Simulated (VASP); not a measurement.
Set up this calculation in VASP 6.6.1, as the native input.

| Quantity | Value |
| --- | --- |
| Task | single point |
| Functional | PBEsol |
| Potentials or basis | VASP PAW PBE potentials, release 64 (Sn_d, S) |
| Cutoff | 400 eV |
| k mesh | 5 × 4 × 1 |
| Occupations | gaussian, width 0.05 eV |
| Spin | no spin polarisation |
| Dipole correction | yes |
| Further INCAR settings | ALGO = Normal; EDIFF = 1e-06; NBANDS = 93; NELMDL = -8 |

The structure of SnS2 lies in POSCAR:

```
SnS2
1.0
    6.0589188786      0.0000000000      0.0000000000
    0.0000000000      6.3242618826      0.0000000000
    0.0000000000      0.0000000000     24.1282857508
Sn S
6 12
Direct
    0.0000000000      0.5000000000      0.3108384938
    0.0000000000      0.0000000000      0.3865030963
    0.0000000000      0.5000000000      0.4621676988
    0.0000000000      0.0000000000      0.5378323012
    0.0000000000      0.5000000000      0.6134969037
    0.0000000000      0.0000000000      0.6891615062
    0.7567569599      0.8333333333      0.3108384938
    0.2432430401      0.1666666667      0.3108384938
    0.7567569599      0.3333333333      0.3865030963
    0.2432430401      0.6666666667      0.3865030963
    0.7567569599      0.8333333333      0.4621676988
    0.2432430401      0.1666666667      0.4621676988
    0.7567569599      0.3333333333      0.5378323012
    0.2432430401      0.6666666667      0.5378323012
    0.7567569599      0.8333333333      0.6134969037
    0.2432430401      0.1666666667      0.6134969037
    0.7567569599      0.3333333333      0.6891615062
    0.2432430401      0.6666666667      0.6891615062
```

This cell differs from its parent crystal: atoms taken out.

These files were run (other wordings do the same):

INCAR

```
PREC = Accurate
ENCUT = 400
EDIFF = 1E-6
ISMEAR = 0
SIGMA = 0.05
LREAL = False
LASPH = True
NELM = 120
ALGO = Normal
ISIF = 2
LWAVE = False
LCHARG = True
LDIPOL = True
IDIPOL = 3
DIPOL = 0.5 0.5 0.500
GGA = PS
LELF = True
LVHAR = True
LVACPOTAV = True
NBANDS = 93
GGA_COMPAT = False
NELMDL = -8
```

KPOINTS

```
regular mesh
0
Gamma
  5 4 1
```

Potentials or basis: VASP PAW PBE potentials, release 64 (Sn_d, S).

Launch:

```bash
$ cat potpaw_PBE.64/Sn_d/POTCAR potpaw_PBE.64/S/POTCAR > POTCAR
$ mpirun -np 1 vasp_std > vasp.out
```

It gave:

```json
{"Largest force": "1.782 eV/Å", "Band gap on the k mesh": "0.14 eV"}
```

Caveat: the cell differs from its parent crystal (atoms taken out); semilocal functionals underestimate gaps, and a narrow one can read as zero; the PAW data sets were made with another functional, which shifts forces and pressure a little; spin-orbit coupling is left out, which moves the levels of the heavy elements.

Run time: 34 min on 1 thread of Oxide Virtual Turin-like Processor, with other jobs on the host, peak memory 0.81 GiB.
